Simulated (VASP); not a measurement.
# Cd3SeS2 (P4/mmm) in VASP: relaxation of cell and atoms with PBE

Aim: the relaxation of cell and atoms of Cd3SeS2 with PBE.

All numbers are computed with VASP 6.6.1; they aren't measurements. Logs are shortened: lines on timing, memory, paths and dates and some standing lists are left out, and cuts for length are marked.

### 1 The cell of the first run

Symmetry: P4/mmm, No. 123, tetragonal system. Conventional cell: a = 4.259 Å, b = 4.259 Å, c = 7.793 Å, α = 90.00°, β = 90.00°, γ = 90.00°. Cd (site symmetry mmm) has 2 Se at 2.13 Å and 4 S at 2.79 Å within 2.8 Å. Cd (site symmetry 4/mmm) has 2 S at 2.10 Å within 2.8 Å. Within 2.8 Å of Se (site symmetry 4/mmm) lie 4 Cd at 2.13 Å. S (site symmetry 4mm) has 5 Cd at 2.10 to 2.79 Å within 2.8 Å.

The cell was generated, and may not be a known phase.

### 2 Relaxation of cell and atoms, PBE

INCAR

```
PREC = Accurate
ENCUT = 500
EDIFF = 1E-7
ISMEAR = 0
SIGMA = 0.15
LREAL = F
LASPH = T
NELM = 120
ALGO = Normal
ISIF = 3
LWAVE = F
LCHARG = F
GGA = PE
IBRION = 2
NSW = 36
EDIFFG = -0.08
GGA_COMPAT = F
NELMIN = 4
```

KPOINTS

```
regular mesh
0
Gamma
  3 3 2
```

POSCAR

```
Cd3SeS2
1.0
    4.2594850700      0.0000000000      0.0000000000
    0.0000000000      4.2594850700      0.0000000000
    0.0000000000      0.0000000000      7.7933470500
Cd Se S
3 1 2
Direct
    0.0000000000      0.5000000000      0.5000000000
    0.5000000000      0.0000000000      0.5000000000
    0.5000000000      0.5000000000      0.0000000000
    0.0000000000      0.0000000000      0.5000000000
    0.5000000000      0.5000000000      0.2689992400
    0.5000000000      0.5000000000      0.7310007600
```

Potentials or basis: VASP PAW PBE potentials, release 64 (Cd, Se, S).

The run is started by

```console
$ cat potpaw_PBE.64/Cd/POTCAR potpaw_PBE.64/Se/POTCAR potpaw_PBE.64/S/POTCAR > POTCAR
$ mpirun -np 1 vasp_std > vasp.out
```

OUTCAR:

```text
PREC = Accurate
   ENCUT = 500
   EDIFF = 1E-7
   ISMEAR = 0
   LREAL = F
   LASPH = T
   NELM = 120
   ISIF = 3
   GGA = PE
   IBRION = 2
   NSW = 36
   EDIFFG = -0.08
   NELMIN = 4

 ion  position               nearest neighbor table
   1  0.000  0.500  0.500-   4 2.13   4 2.13   6 2.79   5 2.79   5 2.79   6 2.79   2 3.01   2 3.01
                             2 3.01   2 3.01
   2  0.500  0.000  0.500-   4 2.13   4 2.13   6 2.79   5 2.79   6 2.79   5 2.79   1 3.01   1 3.01
                             1 3.01   1 3.01
   3  0.500  0.500  0.000-   5 2.10   6 2.10
   4  0.000  0.000  0.500-   1 2.13   2 2.13   1 2.13   2 2.13
   5  0.500  0.500  0.269-   3 2.10   2 2.79   1 2.79   2 2.79   1 2.79
   6  0.500  0.500  0.731-   3 2.10   2 2.79   1 2.79   2 2.79   1 2.79

  LATTYP: Found a simple tetragonal cell.
 ALAT       =     4.2594850700
 C/A-ratio  =     1.8296453496

  Lattice vectors:

 A1 = (   4.2594850700,   0.0000000000,   0.0000000000)
 A2 = (   0.0000000000,   4.2594850700,   0.0000000000)
 A3 = (   0.0000000000,   0.0000000000,   7.7933470500)

Analysis of symmetry for initial positions (statically):
=====================================================================
 Subroutine PRICEL returns:
 Original cell was already a primitive cell.

 Routine SETGRP: Setting up the symmetry group for a
 simple tetragonal supercell.

 Subroutine GETGRP returns: Found 16 space group operations
 (whereof 16 operations were pure point group operations)
 out of a pool of 16 trial point group operations.

The static configuration has the point symmetry D_4h.

Analysis of symmetry for dynamics (positions and initial velocities):
=====================================================================
 Subroutine PRICEL returns:
 Original cell was already a primitive cell.

 Routine SETGRP: Setting up the symmetry group for a
 simple tetragonal supercell.

 Subroutine GETGRP returns: Found 16 space group operations
 (whereof 16 operations were pure point group operations)
 out of a pool of 16 trial point group operations.

The dynamic configuration has the point symmetry D_4h.

 Subroutine INISYM returns: Found 16 space group operations
 (whereof 16 operations are pure point group operations),
 and found     1 'primitive' translations

----------------------------------------------------------------------------------------

                                     Primitive cell

  volume of cell :     141.3964

  direct lattice vectors                    reciprocal lattice vectors
     4.259485070  0.000000000  0.000000000     0.234770162  0.000000000  0.000000000
     0.000000000  4.259485070  0.000000000     0.000000000  0.234770162  0.000000000
     0.000000000  0.000000000  7.793347050     0.000000000  0.000000000  0.128314573

[... 73 lines left out ...]
   LREAL  =      F    real-space projection
   EDIFFG = -.8E-01   stopping-criterion for IOM
   NSW    =     36    number of steps for IOM
   IBRION =      2    ionic relax: 0-MD 1-quasi-New 2-CG
   NFREE  =      1    steps in history (QN), initial steepest desc. (CG)
   ISIF   =      3    stress and relaxation
   ISYM   =      2    0-nonsym 1-usesym 2-fastsym
   POTIM  = 0.5000    time-step for ionic-motion
   TEBEG  =    0.0;   TEEND  =   0.0 temperature during run
   PSTRESS=    0.0 pullay stress
   NELECT =      54.0000    total number of electrons
   NUPDOWN=      -1.0000    fix difference up-down
   EMIN   =  10.00;   EMAX   =-10.00  energy-range for DOS
   EFERMI =   0.00;   METHOD = LEGACY
   ISMEAR =     0;   SIGMA  =   0.15  broadening in eV -4-tet -1-fermi 0-gaus
   EFERMI_NEDOS =   21; number of points for ismear=-14 and -15
   IALGO  =     38    algorithm
   IMIX   =      4    mixing-type and parameters
     AMIX     =   0.40;   BMIX     =  1.00
     AMIX_MAG =   1.60;   BMIX_MAG =  1.00
  volume/ion in A,a.u.               =      23.57       159.03
  Fermi-wavevector in a.u.,A,eV,Ry     =   1.187754  2.244531 19.194565  1.410761
  Thomas-Fermi vector in A             =   2.323899
   LORBIT       =      0    0 simple, 1 ext, 2 COOP (PROOUT), +10 PAW based schemes
   GGA     = PE    functional components
   LHFCALC =     F    Hartree Fock is set to
   AEXX    =    0.0000 exact exchange contribution
   IVDW    =     0    specifies the selected vdW correction
   LEPSILON=     F    determine dielectric tensor
   LRPA    =     F    only Hartree local field effects (RPA)
 conjugate gradient relaxation of ions
 non-spin polarized calculation
 Gauss-broadening in eV      SIGMA  =   0.15
  energy-cutoff  :      500.00
  volume of cell :      141.40
 maximum number of plane-waves:      3602
 NGX is ok and might be reduce to    32

--------------------------------------- Ionic step        1  -------------------------------------------

 number of electron      54.0000012 magnetization

 Free energy of the ion-electron system (eV)
  ---------------------------------------------------
  ext. energy  EPLUGINS =         0.00000000
  ---------------------------------------------------
  free energy    TOTEN  =        -6.94279201 eV

  energy without entropy =       -6.94279201  energy(sigma->0) =       -6.94279201

 E-fermi :   3.0286     XC(G=0):  -9.1501

 val. band max:        2.4320920399   @ k =   0.3333   0.3333   0.5000
 cond. band min:       3.6099588868   @ k =   0.0000   0.0000   0.0000
 fundamental gap:      1.1778668468
 Fermi energy:         3.0285660377

 k-point     1 :       0.0000    0.0000    0.0000
  band No.  band energies     occupation
      1     -14.6513      2.00000
      2     -11.1872      2.00000
      3      -9.6774      2.00000
      4      -8.1897      2.00000
      5      -7.8041      2.00000
      6      -7.3464      2.00000
[... 312 lines left out ...]
  FREE ENERGIE OF THE ION-ELECTRON SYSTEM (eV)
  ---------------------------------------------------
  free  energy   TOTEN  =       -14.5622851779 eV

  energy  without entropy=      -14.5526158784  energy(sigma->0) =      -14.55745053

[... ionic steps 4 to 7 ...]

--------------------------------------- Ionic step        8  -------------------------------------------

 number of electron      54.0000056 magnetization

------------------------ aborting loop because EDIFF is reached ----------------------------------------
[... 75 lines left out ...]
--------------------------------------- Ionic step       10  -------------------------------------------

 number of electron      54.0000062 magnetization

 Free energy of the ion-electron system (eV)
  ---------------------------------------------------
  ext. energy  EPLUGINS =         0.00000000
  ---------------------------------------------------
  free energy    TOTEN  =       -15.02186586 eV

  energy without entropy =      -15.00532515  energy(sigma->0) =      -15.01359551

 E-fermi :  -0.2936     XC(G=0):  -7.4433

 val. band max:       -0.4655484981   @ k =   0.3333   0.0000   0.0000
 cond. band min:      -0.2071830177   @ k =   0.0000   0.0000   0.0000
 fundamental gap:      0.2583654805
 Fermi energy:        -0.2935758153

 k-point     1 :       0.0000    0.0000    0.0000
  band No.  band energies     occupation
      1     -13.1021      2.00000
      2     -12.2705      2.00000
      3     -11.2443      2.00000
      4      -8.7026      2.00000
      5      -8.4224      2.00000
      6      -8.3397      2.00000
[... 232 lines left out ...]
  FREE ENERGIE OF THE ION-ELECTRON SYSTEM (eV)
  ---------------------------------------------------
  free  energy   TOTEN  =       -15.0218658621 eV

  energy  without entropy=      -15.0053251537  energy(sigma->0) =      -15.01359551

 reached required accuracy - stopping structural energy minimisation
```

CONTCAR:

```text
Cd3SeS2
   1.00000000000000
     5.1853930586781596   -0.0000000000000000    0.0000000000000000
     0.0000000000000000    5.1853930586781596    0.0000000000000000
    -0.0000000000000000   -0.0000000000000000    7.8108591175106001
  Cd              Se              S
     3     1     2
Direct
     0.0000000000000000    0.5000000000000000    0.5000000000000000
     0.5000000000000000    0.0000000000000000    0.5000000000000000
     0.5000000000000000    0.5000000000000000    0.0000000000000000
     0.0000000000000000    0.0000000000000000    0.5000000000000000
     0.5000000000000000    0.5000000000000000    0.3001420388384007
     0.5000000000000000    0.5000000000000000    0.6998579611615994

  0.00000000E+00  0.00000000E+00  0.00000000E+00
  0.00000000E+00  0.00000000E+00  0.00000000E+00
  0.00000000E+00  0.00000000E+00  0.00000000E+00
  0.00000000E+00  0.00000000E+00  0.00000000E+00
  0.00000000E+00  0.00000000E+00  0.00000000E+00
  0.00000000E+00  0.00000000E+00  0.00000000E+00
```

It took 3.4 min on 1 thread of Intel Xeon (Emerald Rapids), shared host; peak memory 0.25 GiB.

What came out:

```yaml
Free_energy: -15.0219 eV
Relaxed_volume: 35.00 Å³/atom
Relaxed_cell: a = 5.185 Å, b = 5.185 Å, c = 7.811 Å, α = 90.00°, β = 90.00°, γ = 90.00°
Space_group_after_relaxing_to_0.1_Å: P4/mmm (No. 123)
Energy_gained_by_relaxing: 1346.5 meV/atom
Ionic_steps: 10
Pressure_after_relaxing: 0.0 GPa
Largest_force_after_relaxing: 0.029 eV/Å
Band_gap_on_the_k_mesh: 0.26 eV (least direct gap 0.49 eV)
```

Forces on the atoms (eV/Å):
```
Cd   0.000  0.000  0.000
Cd   0.000  0.000  0.000
Cd   0.000  0.000  0.000
Se   0.000  0.000  0.000
S    0.000  0.000 -0.029
S    0.000  0.000  0.029
```

Step by step:
```csv
step,energy change (eV),largest force (eV/Å),pressure (GPa),volume (Å³)
1,0.0000,3.2708,43.00,141.40
2,-5.5242,0.7236,-5.45,312.37
3,-7.6195,0.3245,-0.92,219.91
4,-7.8914,1.2074,-0.21,215.80
5,-7.8978,1.4003,-0.01,215.08
6,-8.0342,0.7080,-0.21,213.47
7,-8.0737,0.0910,-0.26,211.65
8,-8.0759,0.0721,-0.26,212.01
9,-8.0759,0.0436,-0.26,211.94
10,-8.0791,0.0289,0.01,210.02
```

Final structure:
```cif
data_structure
_symmetry_space_group_name_H-M 'P 1'
_symmetry_Int_Tables_number 1
_cell_length_a 5.1854
_cell_length_b 5.1854
_cell_length_c 7.8109
_cell_angle_alpha 90.000
_cell_angle_beta 90.000
_cell_angle_gamma 90.000
_cell_volume 210.02
loop_
_atom_site_label
_atom_site_type_symbol
_atom_site_fract_x
_atom_site_fract_y
_atom_site_fract_z
_atom_site_occupancy
Cd1 Cd 0.00000 0.50000 0.50000 1
Cd2 Cd 0.50000 0.00000 0.50000 1
Cd3 Cd 0.50000 0.50000 0.00000 1
Se1 Se 0.00000 0.00000 0.50000 1
S1 S 0.50000 0.50000 0.30014 1
S2 S 0.50000 0.50000 0.69986 1
```

Caveat: the k points lie up to 0.40 Å⁻¹ apart in the final cell; the volume moved by over 15 % at a fixed basis, so the end points are rough; semilocal functionals underestimate gaps, and a narrow one can read as zero. A k mesh can miss the band edges.
